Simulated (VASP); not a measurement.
# PtS2 in VASP: single point with PBEsol

Aim: the single point of PtS2 with PBEsol.

Everything below comes from runs of VASP 6.6.1. Logs are shortened: lines on timing, memory, paths and dates and some standing lists are left out, and cuts for length are marked.

## Step 1: The cell of the first run

The cell holds a sheet with vacuum, 3 atoms: a = 3.510 Å, b = 3.510 Å, c = 18.460 Å, α = 90.00°, β = 90.00°, γ = 120.00°.

## Step 2: Single point, PBEsol

Contents of INCAR:

```
SYSTEM = PtS2
  ALGO = Normal
  DIPOL = 0.5 0.5 0.500
  EDIFF = 1E-6
  ENCUT = 400
  GGA = PS
  GGA_COMPAT = .FALSE.
  IDIPOL = 3
  ISIF = 2
  ISMEAR = 0
  LASPH = .TRUE.
  LCHARG = .FALSE.
  LDIPOL = .TRUE.
  LREAL = .FALSE.
  LWAVE = .FALSE.
  NBANDS = 18
  NELM = 120
  NELMDL = -8
  PREC = Accurate
  SIGMA = 0.03
```

Contents of KPOINTS:

```
k-points
0
G
  12 12 1
  0 0 0
```

Contents of POSCAR:

```
PtS2
1.0
    3.5095887629      0.0000000000      0.0000000000
   -1.7547943814      3.0393930255      0.0000000000
    0.0000000000      0.0000000000     18.4595164114
S Pt
2 1
Direct
    0.3333333333      0.6666666667      0.4333808005
    0.6666666667      0.3333333333      0.5666191995
    0.0000000000      0.0000000000      0.5000000000
```

Potentials or basis: VASP PAW PBE potentials, release 64 (S, Pt).

Run with:

```sh
$ cat potpaw_PBE.64/S/POTCAR potpaw_PBE.64/Pt/POTCAR > POTCAR
$ mpirun -np 1 vasp_std > vasp.out
```

OUTCAR:

```text
SYSTEM = PtS2
   EDIFF = 1E-6
   ENCUT = 400
   GGA = PS
   ISIF = 2
   ISMEAR = 0
   LASPH = .TRUE.
   LREAL = .FALSE.
   NELM = 120
   NELMDL = -8
   PREC = Accurate

 ion  position               nearest neighbor table
   1  0.333  0.667  0.433-   3 2.37   3 2.37   3 2.37
   2  0.667  0.333  0.567-   3 2.37   3 2.37   3 2.37
   3  0.000  0.000  0.500-   1 2.37   2 2.37   1 2.37   2 2.37   2 2.37   1 2.37

  LATTYP: Found a hexagonal cell.
 ALAT       =     3.5095887629
 C/A-ratio  =     5.2597377238

  Lattice vectors:

 A1 = (   3.5095887629,   0.0000000000,   0.0000000000)
 A2 = (  -1.7547943814,   3.0393930255,   0.0000000000)
 A3 = (   0.0000000000,   0.0000000000,  18.4595164114)

Analysis of symmetry for initial positions (statically):
=====================================================================
 Subroutine PRICEL returns:
 Original cell was already a primitive cell.

 Routine SETGRP: Setting up the symmetry group for a
 hexagonal supercell.

 Subroutine GETGRP returns: Found 12 space group operations
 (whereof 12 operations were pure point group operations)
 out of a pool of 24 trial point group operations.

The static configuration has the point symmetry D_3d.

Analysis of symmetry for dynamics (positions and initial velocities):
=====================================================================
 Subroutine PRICEL returns:
 Original cell was already a primitive cell.

 Routine SETGRP: Setting up the symmetry group for a
 hexagonal supercell.

 Subroutine GETGRP returns: Found 12 space group operations
 (whereof 12 operations were pure point group operations)
 out of a pool of 24 trial point group operations.

The dynamic configuration has the point symmetry D_3d.

 Subroutine INISYM returns: Found 12 space group operations
 (whereof 12 operations are pure point group operations),
 and found     1 'primitive' translations

----------------------------------------------------------------------------------------

                                     Primitive cell

  volume of cell :     196.9080

  direct lattice vectors                    reciprocal lattice vectors
     3.509588763  0.000000000  0.000000000     0.284933668  0.164506530  0.000000000
    -1.754794381  3.039393025  0.000000000     0.000000000  0.329013060  0.000000000
     0.000000000  0.000000000 18.459516411     0.000000000  0.000000000  0.054172600

  length of vectors
     3.509588763  3.509588763 18.459516411     0.329013060  0.329013060  0.054172600

  position of ions in fractional coordinates (direct lattice)
     0.333333333  0.666666667  0.433380800
     0.666666667  0.333333333  0.566619200
     0.000000000  0.000000000  0.500000000

  ion indices of the primitive-cell ions
   primitive index   ion index
                 1           1
                 2           2
                 3           3

----------------------------------------------------------------------------------------

 KPOINTS: k-points

Automatic generation of k-mesh.
 Grid dimensions read from file:
 generate k-points for:   12   12    1

 Generating k-lattice:

  Cartesian coordinates                     Fractional coordinates (reciprocal lattice)
     0.023744472  0.013708878  0.000000000     0.083333333  0.000000000  0.000000000
     0.000000000  0.027417755  0.000000000     0.000000000  0.083333333  0.000000000
     0.000000000  0.000000000  0.054172600     0.000000000  0.000000000  1.000000000

  Length of vectors
     0.027417755  0.027417755  0.054172600

  Shift w.r.t. Gamma in fractional coordinates (k-lattice)
     0.000000000  0.000000000  0.000000000

 Subroutine IBZKPT returns following result:
 ===========================================

 Found     19 irreducible k-points:

 Following reciprocal coordinates:
            Coordinates               Weight
  0.000000  0.000000  0.000000      1.000000
  0.083333 -0.000000  0.000000      6.000000
  0.166667  0.000000  0.000000      6.000000
  0.250000 -0.000000  0.000000      6.000000
  0.333333 -0.000000  0.000000      6.000000
  0.416667  0.000000  0.000000      6.000000
[... 11 lines left out ...]
  0.333333  0.250000  0.000000     12.000000
  0.333333  0.333333  0.000000      2.000000
   k-points           NKPTS =     19   k-points in BZ     NKDIM =     19   number of bands    NBANDS=     18
   number of dos      NEDOS =    301   number of ions     NIONS =      3
   total plane-waves  NPLWV =  69120
   dimension x,y,z NGX =    24 NGY =   24 NGZ =  120
   dimension x,y,z NGXF=    48 NGYF=   48 NGZF=  240
   ions per type =               2   1
   NGX,Y,Z   is equivalent  to a cutoff of  11.37, 11.37, 10.81 a.u.
   NGXF,Y,Z  is equivalent  to a cutoff of  22.74, 22.74, 21.61 a.u.
 SYSTEM =  PtS2
   PREC   = accura    normal or accurate (medium, high low for compatibility)
   ISTART =      0    job   : 0-new  1-cont  2-samecut
   ICHARG =      2    charge: 1-file 2-atom 10-const
   ISPIN  =      1    spin polarized calculation?
   LNONCOLLINEAR =      F non collinear calculations
   LSORBIT =      F    spin-orbit coupling
   LASPH  =      T    aspherical Exc in radial PAW
   ENCUT  =  400.0 eV  29.40 Ry    5.42 a.u.   5.72  5.72 30.10*2*pi/ulx,y,z
   NELM   =    120;   NELMIN=  2; NELMDL= -8     # of ELM steps
   EDIFF  = 0.1E-05   stopping-criterion for ELM
   LREAL  =      F    real-space projection
   EDIFFG = 0.1E-04   stopping-criterion for IOM
   NSW    =      0    number of steps for IOM
   IBRION =     -1    ionic relax: 0-MD 1-quasi-New 2-CG
   NFREE  =      0    steps in history (QN), initial steepest desc. (CG)
   ISIF   =      2    stress and relaxation
   ISYM   =      2    0-nonsym 1-usesym 2-fastsym
   POTIM  = 0.5000    time-step for ionic-motion
   TEBEG  =    0.0;   TEEND  =   0.0 temperature during run
   PSTRESS=    0.0 pullay stress
   NELECT =      22.0000    total number of electrons
   NUPDOWN=      -1.0000    fix difference up-down
   EMIN   =  10.00;   EMAX   =-10.00  energy-range for DOS
   EFERMI =   0.00;   METHOD = LEGACY
   ISMEAR =     0;   SIGMA  =   0.03  broadening in eV -4-tet -1-fermi 0-gaus
   EFERMI_NEDOS =   21; number of points for ismear=-14 and -15
   IALGO  =     38    algorithm
   IMIX   =      4    mixing-type and parameters
     AMIX     =   0.40;   BMIX     =  1.00
     AMIX_MAG =   1.60;   BMIX_MAG =  1.00
  volume/ion in A,a.u.               =      65.64       442.93
  Fermi-wavevector in a.u.,A,eV,Ry     =   0.788487  1.490025  8.458904  0.621712
  Thomas-Fermi vector in A             =   1.893438
   LORBIT       =      0    0 simple, 1 ext, 2 COOP (PROOUT), +10 PAW based schemes
   GGA     = PS    functional components
   LHFCALC =     F    Hartree Fock is set to
   AEXX    =    0.0000 exact exchange contribution
   IVDW    =     0    specifies the selected vdW correction
   LEPSILON=     F    determine dielectric tensor
   LRPA    =     F    only Hartree local field effects (RPA)
 non-spin polarized calculation
 Gauss-broadening in eV      SIGMA  =   0.03
  energy-cutoff  :      400.00
  volume of cell :      196.91
 maximum number of plane-waves:      3602
 NGX is ok and might be reduce to    24

 number of electron      21.9999997 magnetization

 dipolmoment           0.000000      0.000000     -0.000000 electrons x Angstroem

 Free energy of the ion-electron system (eV)
  ---------------------------------------------------
  ext. energy  EPLUGINS =         0.00000000
  ---------------------------------------------------
  free energy    TOTEN  =       -16.93548187 eV

  energy without entropy =      -16.93548187  energy(sigma->0) =      -16.93548187

 E-fermi :  -2.8069     XC(G=0):  -3.6061

 val. band max:       -2.9468756087   @ k =   0.1667   0.1667   0.0000
 cond. band min:      -1.1106603677   @ k =   0.2500  -0.0000   0.0000
 fundamental gap:      1.8362152410
 Fermi energy:        -2.8068602691

 k-point     1 :       0.0000    0.0000    0.0000
  band No.  band energies     occupation
      1     -17.2173      2.00000
      2     -14.8467      2.00000
      3      -8.7282      2.00000
      4      -8.7282      2.00000
      5      -8.4175      2.00000
      6      -5.9714      2.00000
[... 10 lines left out ...]
     17       3.5518      0.00000
     18       4.7878      0.00000

 k-point     2 :       0.0833   -0.0000    0.0000
  band No.  band energies     occupation
      1     -17.1247      2.00000
      2     -14.8678      2.00000
      3      -8.7234      2.00000
      4      -8.6712      2.00000
      5      -8.3334      2.00000
      6      -6.1100      2.00000
[... 10 lines left out ...]
     17       3.7111      0.00000
     18       4.9004      0.00000

 k-point     3 :       0.1667    0.0000    0.0000
  band No.  band energies     occupation
      1     -16.8576      2.00000
      2     -14.9259      2.00000
      3      -8.6891      2.00000
      4      -8.5191      2.00000
      5      -8.0933      2.00000
      6      -6.5640      2.00000
[... 10 lines left out ...]
     17       4.1476      0.00000
     18       4.9529      0.00000

 k-point     4 :       0.2500   -0.0000    0.0000
  band No.  band energies     occupation
      1     -16.4533      2.00000
      2     -15.0042      2.00000
      3      -8.6225      2.00000
      4      -8.3333      2.00000
      5      -7.7959      2.00000
      6      -7.1950      2.00000
[... 270 lines left out ...]
      4      -8.3222      2.00000
      5      -7.6847      2.00000
      6      -6.8352      2.00000
[... 10 lines left out ...]
     17       6.5462      0.00000
     18       6.5741      0.00000

 k-point    18 :       0.3333    0.2500    0.0000
  band No.  band energies     occupation
      1     -15.2431      2.00000
      2     -15.1429      2.00000
      3      -8.8964      2.00000
      4      -8.3421      2.00000
      5      -7.8332      2.00000
      6      -6.6243      2.00000
[... 10 lines left out ...]
     17       6.5335      0.00000
     18       6.9698      0.00000

 k-point    19 :       0.3333    0.3333    0.0000
  band No.  band energies     occupation
      1     -15.1551      2.00000
      2     -15.1551      2.00000
      3      -8.5299      2.00000
      4      -8.3640      2.00000
      5      -8.3640      2.00000
      6      -6.5226      2.00000
[... 10 lines left out ...]
     17       6.5388      0.00000
     18       6.6675      0.00000

------------------------ aborting loop because EDIFF is reached ----------------------------------------

 vacuum level on the upper side and lower side of the slab       (xc-potential included)        -0.175        -0.175

  FORCE on cell =-STRESS in cart. coord.  units (eV):
  Direction    XX          YY          ZZ          XY          YZ          ZX
  --------------------------------------------------------------------------------------
  -------------------------------------------------------------------------------------
  Total        0.5209057      0.5209057      0.0034478      0.0000000      0.0000000      0.0000000
  in kB        4.2384422      4.2384422      0.0280533      0.0000000      0.0000000      0.0000000
  external PRESSURE =       2.8349792 kB  Pullay stress =       0.0000000 kB

 VOLUME and BASIS-vectors are now :
 -----------------------------------------------------------------------------
  energy-cutoff  :      400.00
  volume of cell :      196.91
      direct lattice vectors                 reciprocal lattice vectors
     3.509588763  0.000000000  0.000000000     0.284933668  0.164506530  0.000000000
    -1.754794381  3.039393025  0.000000000     0.000000000  0.329013060  0.000000000
     0.000000000  0.000000000 18.459516411     0.000000000  0.000000000  0.054172600

 POSITION                                       TOTAL-FORCE (eV/Angst)
 -----------------------------------------------------------------------------------
     -0.00000      2.02626      8.00000        -0.000000      0.000000     -0.011185
      1.75479      1.01313     10.45952         0.000000     -0.000000      0.011185
      0.00000      0.00000      9.22976        -0.000000      0.000000      0.000000
 -----------------------------------------------------------------------------------
    total drift:                               -0.000000     -0.000000      0.000000

  FREE ENERGIE OF THE ION-ELECTRON SYSTEM (eV)
  ---------------------------------------------------
  free  energy   TOTEN  =       -16.9354818747 eV

  energy  without entropy=      -16.9354818747  energy(sigma->0) =      -16.93548187

 vacuum level on the upper side and lower side of the slab         3.220         3.220
```

It took 50 s on 1 thread of Intel Xeon 8481C, shared host; peak memory 0.25 GiB.

Results:

| Quantity | Value |
| --- | --- |
| Free energy | -16.9355 eV |
| Largest force | 0.011 eV/Å |
| Band gap on the k mesh | 1.84 eV (least direct gap 2.00 eV) |

Forces in eV/Å, atoms in the order of the input:
```
S    0.000  0.000 -0.011
S    0.000  0.000  0.011
Pt   0.000  0.000  0.000
```

Caveat: the PAW data sets were made with another functional, which shifts forces and pressure a little; spin-orbit coupling is left out, which moves the levels of the heavy elements.
